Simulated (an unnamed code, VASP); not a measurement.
SbS2: VASP beside the unnamed code

INCAR

```
  PREC = Accurate
  ENCUT = 520
  EDIFF = 1E-6
  ISMEAR = 0
  SIGMA = 0.1
  LREAL = F
  LASPH = T
  NELM = 60
  ALGO = Normal
  ISIF = 2
  LWAVE = F
  LCHARG = F
  GGA = PE
  NBANDS = 26
```

The input KPOINTS:

```
regular mesh
0
Gamma
  6 6 2
```

Contents of POSCAR:

```
SbS2
1.0
    3.0558662953      0.0000000000      0.0000000000
   -1.5279331476      2.6464578423      0.0000000000
    0.0000000000      0.0000000000     14.2559181149
Sb S
2 4
Direct
    0.3333333333      0.6666666667      0.2500000000
    0.6666666667      0.3333333333      0.7500000000
    0.3333333333      0.6666666667      0.6443541580
    0.6666666667      0.3333333333      0.1443541580
    0.3333333333      0.6666666667      0.8556458420
    0.6666666667      0.3333333333      0.3556458420
```

Input for the unnamed code:

```yaml
crystal:
  lattice:
    - [3.0558662953, 0.0, 0.0]
    - [-1.5279331476, 2.6464578423, 0.0]
    - [0.0, 0.0, 14.2559181149]
  atoms:
    - { symbol: Sb, position: [0.3333333333, 0.6666666667, 0.25] }
    - { symbol: Sb, position: [0.6666666667, 0.3333333333, 0.75] }
    - { symbol: S, position: [0.3333333333, 0.6666666667, 0.644354158] }
    - { symbol: S, position: [0.6666666667, 0.3333333333, 0.144354158] }
    - { symbol: S, position: [0.3333333333, 0.6666666667, 0.855645842] }
    - { symbol: S, position: [0.6666666667, 0.3333333333, 0.355645842] }
basis:
  ecutwfc: 420
kpoints:
  mp_grid: { grid: [6, 6, 2] }
hamiltonian:
  xc: pbe
scf:
  occupations: { method: gaussian, width: 0.1 }
output:
  forces: true
  stress: true
  eigenvalues: true
```

Alike in both runs: task single point; functional PBE; k mesh 6 × 6 × 2; occupations gaussian, width 0.1 eV; no spin polarisation.

```csv
,VASP,unnamed code
version,VASP 6.6.1,unnamed code
potentials or method,"VASP PAW PBE potentials, release 64 (Sb, S)","scalar-relativistic, plane waves, PAW"
plane-wave cutoff (eV),520,420
valence electrons in the cell,34,54
```

The unnamed code gave:

| Quantity | Value |
| --- | --- |
| gap on the k mesh at the Fermi level (eV) | none |
| rms of the force components (eV/Å) | 3.497 |

What did VASP give for the same quantities?

gap on the k mesh at the Fermi level (eV): none; rms of the force components (eV/Å): 3.557.

Atom by atom the forces differ by 0.060 eV/Å (rms over components). A gap of «none» marks a metal or a gap that the smearing closes. VASP's potentials hold 34 valence electrons a cell and the unnamed code's 54, so a difference there can come from the potentials and not from the codes.

The k mesh is coarse, so the values compare programs but aren't converged. Neither program's run includes spin-orbit coupling.

Run times:

|  | VASP | unnamed code |
| --- | --- | --- |
| wall time | not given | 8 s |
| run on | 1 core | 1 thread |
| processor | Intel Xeon Platinum 8488C (Sapphire Rapids) | AMD EPYC (Zen 3) |
| launch command | `mpirun -np 1 vasp_std > vasp.out` | `dft run input.yaml --threads 1 --pin off --max-ram 2560MiB --backend cpu --events-out ev --progress --plain --runs-dir out` |

Each run was timed once on a shared host, so it is rough. A run may also have computed things that aren't shown. The unnamed code was a development build.
